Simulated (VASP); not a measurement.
A run of VASP 6.6.1 is set up as follows.

INCAR

```
SYSTEM = CuO
  PREC = Accurate
  ENCUT = 1340
  EDIFF = 1E-6
  ISMEAR = -1
  SIGMA = 0.05
  LREAL = .False.
  LASPH = .True.
  NELM = 120
  ALGO = Normal
  ISIF = 2
  LWAVE = .False.
  LCHARG = .False.
  GGA = PS
  NBANDS = 33
  GGA_COMPAT = .False.
```

File KPOINTS:

```
regular mesh
0
Gamma
  8 8 5
  0 0 0
```

Contents of POSCAR:

```
CuO
1.0
    2.3915430000     -1.7476680000      0.0000000000
    2.3915430000      1.7476680000      0.0000000000
   -0.8777654423      0.0000000000      5.0594363927
Cu O
2 2
Direct
    0.4968000000      0.0032000000      0.5000000000
    0.0032000000      0.4968000000      0.0000000000
    0.4056000000      0.5714000000      0.7537000000
    0.5714000000      0.4056000000      0.2537000000
```

Potentials or basis: VASP PAW PBE potentials, release 64 (Cu_sv_GW, O_h).

The run is started by

```console
$ cat potpaw_PBE.64/Cu_sv_GW/POTCAR potpaw_PBE.64/O_h/POTCAR > POTCAR
$ mpirun -np 1 vasp_std > vasp.out
```

Task: Predict the largest force.

Result: 0.743 eV/Å.

Task: Predict the pressure.

Result: -8.7 GPa.

Task: Predict the band gap on the k mesh.

Result: Zero (bands 25 and 26 overlap by 0.48 eV).

Stress tensor (GPa, compression positive):
```
-10.53   0.00  -0.37
  0.00  -5.73   0.00
 -0.37   0.00  -9.90
```

Caveat: the cell stands under tension; semilocal functionals underestimate gaps, and a narrow one can read as zero; the PAW data sets were made with another functional, which shifts forces and pressure a little; semilocal functionals often make such compounds metallic where correlation or magnetic order opens a gap, which also shifts bond lengths. With open d or f shells a metallic result of PBEsol can be an artefact of self-interaction; +U or a hybrid may open a gap.

The PBEsol single point behind this (4 atoms in its input) took 24 min (wall time) on one MPI rank of Intel Xeon Platinum 8375C (Ice Lake). The host was shared with other jobs.
